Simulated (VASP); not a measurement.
# TlBr (Pm-3m) in VASP: further runs

TlBr is run at these levels: LDA; tasks: single point.

All numbers are computed with VASP 6.6.1; they aren't measurements. Logs are shortened: lines on timing, memory, paths and dates and some standing lists are left out, and cuts for length are marked.

## (1) The cell of the first run

It takes space group Pm-3m (No. 221, cubic). The conventional cell has a = 3.995 Å, b = 3.995 Å, c = 3.995 Å, α = 90.00°, β = 90.00°, γ = 90.00°. Tl (site symmetry m-3m) has 8 Br at 3.46 Å and 6 Tl at 3.99 Å within 4.5 Å. Within 4.5 Å of Br (site symmetry m-3m) lie 8 Tl at 3.46 Å and 6 Br at 3.99 Å.

## (2) Single point, LDA

Contents of INCAR:

```
ALGO     = Normal         # electronic algorithm
EDIFF    = 1E-6           # SCF threshold, eV
ENCUT    = 500            # plane-wave cutoff, eV
GGA      = CA             # functional
GGA_COMPAT= False        
ISIF     = 2              # what is computed and relaxed
ISMEAR   = 0              # smearing method
LASPH    = True           # aspherical terms in the spheres
LCHARG   = True           # write CHGCAR
LELF     = True           # ELF
LREAL    = False          # projectors in reciprocal space
LVHAR    = True         
LWAVE    = False          # write WAVECAR
NBANDS   = 17             # bands
NELM     = 120            # most SCF steps
PREC     = Accurate       # precision mode
SIGMA    = 0.01           # smearing width, eV
```

Contents of KPOINTS:

```
k-points
0
Gamma
  2 2 2
```

Contents of POSCAR:

```
TlBr
1.0
    3.9949064284      0.0000000000      0.0000000000
    0.0000000000      3.9949064284      0.0000000000
    0.0000000000      0.0000000000      3.9949064284
Tl Br
1 1
Direct
    0.0000000000      0.0000000000      0.0000000000
    0.5000000000      0.5000000000      0.5000000000
```

Potentials or basis: VASP PAW LDA potentials, release 64 (Tl_d, Br).

Started as:

```console
$ cat potpaw_LDA.64/Tl_d/POTCAR potpaw_LDA.64/Br/POTCAR > POTCAR
$ mpirun -np 1 vasp_std > vasp.out
```

OUTCAR:

```text
EDIFF = 1E-6
   ENCUT = 500
   GGA = CA
   ISIF = 2
   ISMEAR = 0
   LASPH = True
   LREAL = False
   NELM = 120
   PREC = Accurate

 ion  position               nearest neighbor table
   1  0.000  0.000  0.000-   2 3.46   2 3.46   2 3.46   2 3.46   2 3.46   2 3.46   2 3.46   2 3.46

   2  0.500  0.500  0.500-   1 3.46   1 3.46   1 3.46   1 3.46   1 3.46   1 3.46   1 3.46   1 3.46

  LATTYP: Found a simple cubic cell.
 ALAT       =     3.9949064284

  Lattice vectors:

 A1 = (   3.9949064284,   0.0000000000,   0.0000000000)
 A2 = (   0.0000000000,   3.9949064284,   0.0000000000)
 A3 = (   0.0000000000,   0.0000000000,   3.9949064284)

Analysis of symmetry for initial positions (statically):
=====================================================================
 Subroutine PRICEL returns:
 Original cell was already a primitive cell.

 Routine SETGRP: Setting up the symmetry group for a
 simple cubic supercell.

 Subroutine GETGRP returns: Found 48 space group operations
 (whereof 48 operations were pure point group operations)
 out of a pool of 48 trial point group operations.

The static configuration has the point symmetry O_h .

Analysis of symmetry for dynamics (positions and initial velocities):
=====================================================================
 Subroutine PRICEL returns:
 Original cell was already a primitive cell.

 Routine SETGRP: Setting up the symmetry group for a
 simple cubic supercell.

 Subroutine GETGRP returns: Found 48 space group operations
 (whereof 48 operations were pure point group operations)
 out of a pool of 48 trial point group operations.

The dynamic configuration has the point symmetry O_h .

 Subroutine INISYM returns: Found 48 space group operations
 (whereof 48 operations are pure point group operations),
 and found     1 'primitive' translations

----------------------------------------------------------------------------------------

                                     Primitive cell

  volume of cell :      63.7558

  direct lattice vectors                    reciprocal lattice vectors
     3.994906428  0.000000000  0.000000000     0.250318754  0.000000000  0.000000000
     0.000000000  3.994906428  0.000000000     0.000000000  0.250318754  0.000000000
     0.000000000  0.000000000  3.994906428     0.000000000  0.000000000  0.250318754

  length of vectors
[... 59 lines left out ...]
   ENCUT  =  500.0 eV  36.75 Ry    6.06 a.u.   7.28  7.28  7.28*2*pi/ulx,y,z
   NELM   =    120;   NELMIN=  2; NELMDL= -5     # of ELM steps
   EDIFF  = 0.1E-05   stopping-criterion for ELM
   LREAL  =      F    real-space projection
   EDIFFG = 0.1E-04   stopping-criterion for IOM
   NSW    =      0    number of steps for IOM
   IBRION =     -1    ionic relax: 0-MD 1-quasi-New 2-CG
   NFREE  =      0    steps in history (QN), initial steepest desc. (CG)
   ISIF   =      2    stress and relaxation
   ISYM   =      2    0-nonsym 1-usesym 2-fastsym
   POTIM  = 0.5000    time-step for ionic-motion
   TEBEG  =    0.0;   TEEND  =   0.0 temperature during run
   PSTRESS=    0.0 pullay stress
   NELECT =      20.0000    total number of electrons
   NUPDOWN=      -1.0000    fix difference up-down
   EMIN   =  10.00;   EMAX   =-10.00  energy-range for DOS
   EFERMI =   0.00;   METHOD = LEGACY
   ISMEAR =     0;   SIGMA  =   0.01  broadening in eV -4-tet -1-fermi 0-gaus
   EFERMI_NEDOS =   21; number of points for ismear=-14 and -15
   IALGO  =     38    algorithm
   IMIX   =      4    mixing-type and parameters
     AMIX     =   0.40;   BMIX     =  1.00
     AMIX_MAG =   1.60;   BMIX_MAG =  1.00
  volume/ion in A,a.u.               =      31.88       215.12
  Fermi-wavevector in a.u.,A,eV,Ry     =   1.112359  2.102053 16.835061  1.237342
  Thomas-Fermi vector in A             =   2.248932
   LORBIT       =      0    0 simple, 1 ext, 2 COOP (PROOUT), +10 PAW based schemes
   GGA     = CA    functional components
   LHFCALC =     F    Hartree Fock is set to
   AEXX    =    0.0000 exact exchange contribution
   IVDW    =     0    specifies the selected vdW correction
   LEPSILON=     F    determine dielectric tensor
   LRPA    =     F    only Hartree local field effects (RPA)
 non-spin polarized calculation
 Gauss-broadening in eV      SIGMA  =   0.01
  energy-cutoff  :      500.00
  volume of cell :       63.76
 maximum number of plane-waves:      1647
 NGX is ok and might be reduce to    30
   NGX = 15   NGY = 15   NGZ = 15

 number of electron      20.0000006 magnetization

 Free energy of the ion-electron system (eV)
  ---------------------------------------------------
  ext. energy  EPLUGINS =         0.00000000
  ---------------------------------------------------
  free energy    TOTEN  =        -5.96325512 eV

  energy without entropy =       -5.96325512  energy(sigma->0) =       -5.96325512

 E-fermi :   2.3661     XC(G=0):  -9.2932

 val. band max:        2.2668351770   @ k =   0.5000   0.0000   0.0000
 cond. band min:       3.7673736542   @ k =   0.5000   0.0000   0.0000
 fundamental gap:      1.5005384772
 Fermi energy:         2.3661425425

 k-point     1 :       0.0000    0.0000    0.0000
  band No.  band energies     occupation
      1     -11.2762      2.00000
      2      -8.0549      2.00000
      3      -8.0549      2.00000
      4      -7.8793      2.00000
      5      -7.8793      2.00000
      6      -7.8793      2.00000
[... 57 lines left out ...]
      4      -8.0102      2.00000
      5      -7.8244      2.00000
      6      -7.8244      2.00000
[... 9 lines left out ...]
     16      14.7483      0.00000
     17      18.1096      0.00000

------------------------ aborting loop because EDIFF is reached ----------------------------------------

  FORCE on cell =-STRESS in cart. coord.  units (eV):
  Direction    XX          YY          ZZ          XY          YZ          ZX
  --------------------------------------------------------------------------------------
  -------------------------------------------------------------------------------------
  Total        0.2278819      0.2278819      0.2278819      0.0000000      0.0000000      0.0000000
  in kB        5.7266481      5.7266481      5.7266481      0.0000000      0.0000000      0.0000000
  external PRESSURE =       5.7266481 kB  Pullay stress =       0.0000000 kB

 VOLUME and BASIS-vectors are now :
 -----------------------------------------------------------------------------
  energy-cutoff  :      500.00
  volume of cell :       63.76
      direct lattice vectors                 reciprocal lattice vectors
     3.994906428  0.000000000  0.000000000     0.250318754  0.000000000  0.000000000
     0.000000000  3.994906428  0.000000000     0.000000000  0.250318754  0.000000000
     0.000000000  0.000000000  3.994906428     0.000000000  0.000000000  0.250318754

 POSITION                                       TOTAL-FORCE (eV/Angst)
 -----------------------------------------------------------------------------------
      0.00000      0.00000      0.00000         0.000000      0.000000      0.000000
      1.99745      1.99745      1.99745         0.000000      0.000000      0.000000
 -----------------------------------------------------------------------------------
    total drift:                                0.000000     -0.000000     -0.000000

  FREE ENERGIE OF THE ION-ELECTRON SYSTEM (eV)
  ---------------------------------------------------
  free  energy   TOTEN  =        -5.9632551155 eV

  energy  without entropy=       -5.9632551155  energy(sigma->0) =       -5.96325512
```

OSZICAR:

```text
N       E                     dE             d eps       ncg     rms          rms(c)
DAV:   1     0.999258286688E+02    0.99926E+02   -0.94138E+03   144   0.989E+02
DAV:   2    -0.245061991355E+01   -0.10238E+03   -0.97957E+02   181   0.224E+02
DAV:   3    -0.632353281896E+01   -0.38729E+01   -0.38673E+01   150   0.384E+01
DAV:   4    -0.634738143592E+01   -0.23849E-01   -0.23846E-01   173   0.354E+00
DAV:   5    -0.634760632676E+01   -0.22489E-03   -0.22489E-03   174   0.324E-01    0.248E+00
DAV:   6    -0.602094576841E+01    0.32666E+00   -0.39083E-01   138   0.308E+00    0.158E+00
DAV:   7    -0.596776694868E+01    0.53179E-01   -0.19518E-01   137   0.169E+00    0.914E-01
DAV:   8    -0.596368601466E+01    0.40809E-02   -0.15543E-02   140   0.754E-01    0.168E-01
DAV:   9    -0.596321899612E+01    0.46702E-03   -0.17278E-03   144   0.203E-01    0.744E-02
DAV:  10    -0.596325456349E+01   -0.35567E-04   -0.14280E-04   140   0.621E-02    0.125E-02
DAV:  11    -0.596325511552E+01   -0.55203E-06   -0.47135E-06   163   0.164E-02
   1 F= -.59632551E+01 E0= -.59632551E+01  d E =-.312996E-45
```

It took 4.7 s on 1 thread of Intel Xeon Platinum 8488C (Sapphire Rapids), shared host; peak memory 0.14 GiB.

What came out:

* Free energy: -5.9633 eV
* Pressure: 0.6 GPa
* Band gap on the k mesh: 1.50 eV

Levels at points of the mesh, in eV from the valence-band top:
| k point | band 6 | band 7 | band 8 | band 9 | band 10 | band 11 | band 12 | band 13 | band 14 | band 15 |
| --- | --- | --- | --- | --- | --- | --- | --- | --- | --- | --- |
| (0.00, 0.00, 0.00) | -10.15 | -4.95 | -1.20 | -1.20 | -1.20 | 6.75 | 6.75 | 6.86 | 6.86 | 6.86 |
| (0.50, 0.00, 0.00) | -10.14 | -5.74 | -0.66 | -0.66 | 0.00 | 1.50 | 5.41 | 5.41 | 7.80 | 9.98 |
| (0.50, 0.50, 0.00) | -10.09 | -4.07 | -2.91 | -2.91 | -0.56 | 4.59 | 4.59 | 6.95 | 7.41 | 10.03 |
| (0.50, 0.50, 0.50) | -10.09 | -3.09 | -1.82 | -1.82 | -1.82 | 1.79 | 1.79 | 1.79 | 12.48 | 12.48 |

Caveat: the k points lie up to 0.79 Å⁻¹ apart; spin-orbit coupling is left out, which moves the levels of the heavy elements. A k mesh can miss the band edges.

## (3) Single point, LDA

Contents of INCAR:

```
  ALGO = Normal
  EDIFF = 1E-6
  ENCUT = 500
  GGA_COMPAT = False
  ISIF = 2
  ISMEAR = 0
  LASPH = True
  LCHARG = True
  LELF = True
  LREAL = False
  LVHAR = True
  LWAVE = False
  NBANDS = 17
  NELM = 120
  PREC = Accurate
  SIGMA = 0.01
```

KPOINTS is that of step 2.

POSCAR is that of step 2.

Potentials or basis: VASP PAW LDA potentials, release 64 (Tl_d, Br).

Started as:

```console
$ cat potpaw_LDA.64/Tl_d/POTCAR potpaw_LDA.64/Br/POTCAR > POTCAR
$ mpirun -np 1 vasp_std > vasp.out
```

OUTCAR:

```text
EDIFF = 1E-6
   ENCUT = 500
   ISIF = 2
   ISMEAR = 0
   LASPH = True
   LREAL = False
   NELM = 120
   PREC = Accurate

 ion  position               nearest neighbor table
   1  0.000  0.000  0.000-   2 3.46   2 3.46   2 3.46   2 3.46   2 3.46   2 3.46   2 3.46   2 3.46

   2  0.500  0.500  0.500-   1 3.46   1 3.46   1 3.46   1 3.46   1 3.46   1 3.46   1 3.46   1 3.46

  LATTYP: Found a simple cubic cell.
 ALAT       =     3.9949064284

  Lattice vectors:
[... 244 lines left out ...]
     17      18.1096      0.00000

------------------------ aborting loop because EDIFF is reached ----------------------------------------

  FORCE on cell =-STRESS in cart. coord.  units (eV):
  Direction    XX          YY          ZZ          XY          YZ          ZX
  --------------------------------------------------------------------------------------
  -------------------------------------------------------------------------------------
  Total        0.2278819      0.2278819      0.2278819      0.0000000      0.0000000      0.0000000
  in kB        5.7266481      5.7266481      5.7266481      0.0000000      0.0000000      0.0000000
  external PRESSURE =       5.7266481 kB  Pullay stress =       0.0000000 kB

 VOLUME and BASIS-vectors are now :
 -----------------------------------------------------------------------------
  energy-cutoff  :      500.00
  volume of cell :       63.76
      direct lattice vectors                 reciprocal lattice vectors
     3.994906428  0.000000000  0.000000000     0.250318754  0.000000000  0.000000000
     0.000000000  3.994906428  0.000000000     0.000000000  0.250318754  0.000000000
     0.000000000  0.000000000  3.994906428     0.000000000  0.000000000  0.250318754

 POSITION                                       TOTAL-FORCE (eV/Angst)
 -----------------------------------------------------------------------------------
      0.00000      0.00000      0.00000         0.000000      0.000000      0.000000
      1.99745      1.99745      1.99745         0.000000      0.000000      0.000000
 -----------------------------------------------------------------------------------
    total drift:                                0.000000     -0.000000     -0.000000

  FREE ENERGIE OF THE ION-ELECTRON SYSTEM (eV)
  ---------------------------------------------------
  free  energy   TOTEN  =        -5.9632551155 eV

  energy  without entropy=       -5.9632551155  energy(sigma->0) =       -5.96325512
```

OSZICAR:

```text
N       E                     dE             d eps       ncg     rms          rms(c)
DAV:   1     0.999258286688E+02    0.99926E+02   -0.94138E+03   144   0.989E+02
DAV:   2    -0.245061991355E+01   -0.10238E+03   -0.97957E+02   181   0.224E+02
DAV:   3    -0.632353281896E+01   -0.38729E+01   -0.38673E+01   150   0.384E+01
DAV:   4    -0.634738143592E+01   -0.23849E-01   -0.23846E-01   173   0.354E+00
DAV:   5    -0.634760632676E+01   -0.22489E-03   -0.22489E-03   174   0.324E-01    0.248E+00
DAV:   6    -0.602094576841E+01    0.32666E+00   -0.39083E-01   138   0.308E+00    0.158E+00
DAV:   7    -0.596776694868E+01    0.53179E-01   -0.19518E-01   137   0.169E+00    0.914E-01
DAV:   8    -0.596368601466E+01    0.40809E-02   -0.15543E-02   140   0.754E-01    0.168E-01
DAV:   9    -0.596321899612E+01    0.46702E-03   -0.17278E-03   144   0.203E-01    0.744E-02
DAV:  10    -0.596325456349E+01   -0.35567E-04   -0.14280E-04   140   0.621E-02    0.125E-02
DAV:  11    -0.596325511552E+01   -0.55203E-06   -0.47135E-06   163   0.164E-02
   1 F= -.59632551E+01 E0= -.59632551E+01  d E =-.312996E-45
```

It took 5.1 s on 1 thread of Intel Xeon Platinum 8488C (Sapphire Rapids), shared host; peak memory 0.14 GiB.

What came out:

```yaml
Free_energy: -5.9633 eV
Pressure: 0.6 GPa
Band_gap_on_the_k_mesh: 1.50 eV
```

Caveat: the k points lie up to 0.79 Å⁻¹ apart; spin-orbit coupling is left out, which moves the levels of the heavy elements. A k mesh can miss the band edges.

## (4) Single point, LDA

Contents of INCAR:

```
PREC = Accurate ; ENCUT = 500
EDIFF = 1E-6 ; ISMEAR = 0
SIGMA = 0.01 ; LREAL = F
LASPH = T ; NELM = 120
ALGO = Normal ; ISIF = 2
LWAVE = F ; LCHARG = F
GGA = CA ; NBANDS = 17
GGA_COMPAT = F
```

Contents of KPOINTS:

```
regular mesh
0
Gamma
  4 4 4
```

POSCAR is that of step 3.

Started as:

```console
$ cat potpaw_LDA.64/Tl_d/POTCAR potpaw_LDA.64/Br/POTCAR > POTCAR
$ mpirun -np 1 vasp_std > vasp.out
```

Run time: 8.1 s. Hardware: 1 thread of Intel Xeon Platinum 8488C (Sapphire Rapids), shared host; peak memory 0.14 GiB.

The run converged. Its results:

| Item | Value |
| --- | --- |
| Free energy | -6.4720 eV |
| Pressure | -2.8 GPa |
| Band gap on the k mesh | 1.67 eV |

Levels at points of the mesh, in eV from the valence-band top:
```csv
k point,band 8,band 9,band 10,band 11,band 12,band 13
"(0.00, 0.00, 0.00)",-1.26,-1.26,-1.26,6.87,6.87,7.03
"(0.50, 0.00, 0.00)",-0.75,-0.75,0.00,1.67,5.60,5.60
"(0.50, 0.50, 0.00)",-2.91,-2.91,-0.66,4.71,4.71,7.18
"(0.50, 0.50, 0.50)",-1.87,-1.87,-1.87,1.99,1.99,1.99
```

Caveat: spin-orbit coupling is left out, which moves the levels of the heavy elements. A k mesh can miss the band edges.
